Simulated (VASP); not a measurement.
Write the native input for VASP 6.6.1 that does the following.

```
Task                   : electric field gradients
Functional             : PBEsol
Potentials or basis    : VASP PAW PBE potentials, release 64 (Ti_sv)
Cutoff                 : 400 eV
k mesh                 : 5 × 5 × 3
Occupations            : fermi-dirac, width 0.05 eV
Spin                   : no spin polarisation
Dipole correction      : no
Further INCAR settings : ALGO = Normal; EDIFF = 1e-08; NBANDS = 19
```

The structure of Ti lies in POSCAR:

```
Ti
1.0
    2.9500000000      0.0000000000      0.0000000000
   -1.4750000000      2.5547749412      0.0000000000
    0.0000000000      0.0000000000      4.6800000000
Ti
2
Direct
    0.3333333333      0.6666666667      0.2500000000
    0.6666666667      0.3333333333      0.7500000000
```

The input as run:

INCAR

```
SYSTEM = Ti
PREC = Accurate ; ENCUT = 400
EDIFF = 1E-8 ; ISMEAR = -1
SIGMA = 0.05 ; LREAL = .FALSE.
LASPH = .TRUE. ; NELM = 120
ALGO = Normal ; ISIF = 2
LWAVE = .FALSE. ; LCHARG = .FALSE.
GGA = PS ; LEFG = .TRUE.
NBANDS = 19 ; GGA_COMPAT = .FALSE.
```

KPOINTS

```
Automatic mesh
0
G
  5 5 3
  0 0 0
```

Potentials or basis: VASP PAW PBE potentials, release 64 (Ti_sv).

Command:

```console
$ cat potpaw_PBE.64/Ti_sv/POTCAR > POTCAR
$ mpirun -np 1 vasp_std > vasp.out
```

It gave:

- Pressure: -6.8 GPa
- Band gap on the k mesh: zero (bands 12 and 13 overlap by 0.88 eV)
- Largest electric field gradient by atom: Ti +18.2 V/Å²

Caveat: the k points lie up to 0.49 Å⁻¹ apart, too coarse for converged energies and pressures of a metal; without QUAD_EFG the Cq values of the log hold for a quadrupole moment of 1 mb, not for the nuclei; the PAW data sets were made with another functional, which shifts forces and pressure a little.

Run time: 9.5 s on 1 thread of Intel Xeon 8481C, on a shared host, peak memory 0.13 GiB.
